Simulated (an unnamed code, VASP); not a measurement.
# P in VASP and in the unnamed code

```
P
1.0
     1.64980   -5.50995    0.00000
     1.64980    5.50995    0.00000
     0.00000    0.00000    4.55530
P
4
Cartesian
  1.6498 4.4583 4.1524
  1.6498 -1.0516 2.6805
  1.6498 -4.4583 0.4029
  1.6498 1.0516 1.8748
```

Alike in both runs: functional r2SCAN; k mesh 12 × 12 × 8; occupations gaussian, width 0.01 eV; no spin polarisation.

The unnamed code relaxed the structure, and its values are those at the end. VASP's run is a single point on that final structure, the one shown.

```csv
,VASP,unnamed code
version,VASP 6.6.1,unnamed code
potentials or method,"VASP PAW PBE potentials, release 64 (P)","scalar-relativistic, plane waves, PAW"
plane-wave cutoff (eV),520,500
valence electrons in the cell,20,20
```

The unnamed code gave:

* gap on the k mesh at the Fermi level (eV): 0.24
* least direct gap on the mesh (eV): 0.24
* pressure (GPa): 0.0
* rms of the force components (eV/Å): 0.001

Q: Estimate VASP's values.

A: gap on the k mesh at the Fermi level (eV): 0.27; least direct gap on the mesh (eV): 0.27; pressure (GPa): -0.6; rms of the force components (eV/Å): 0.058.

VASP's potentials were made for PBE, not for r2SCAN.

Time and hardware:

|  | VASP | unnamed code |
| --- | --- | --- |
| wall time | not given | 182 s |
| run on | 1 core | 1 thread |
| processor | Intel Xeon Platinum 8488C (Sapphire Rapids) | Arm Neoverse V1 |
| launch command | `mpirun -np 1 vasp_std > vasp.out` | `dft run input.yaml --threads 1 --pin off --max-ram 2560MiB --backend cpu --events-out ev --progress --plain --runs-dir out` |

Each run was timed once on a host shared with other jobs, which can slow it. The unnamed code's time covers its whole relaxation, of 5 steps. The unnamed code was a development build. These times show the scale of the cost.
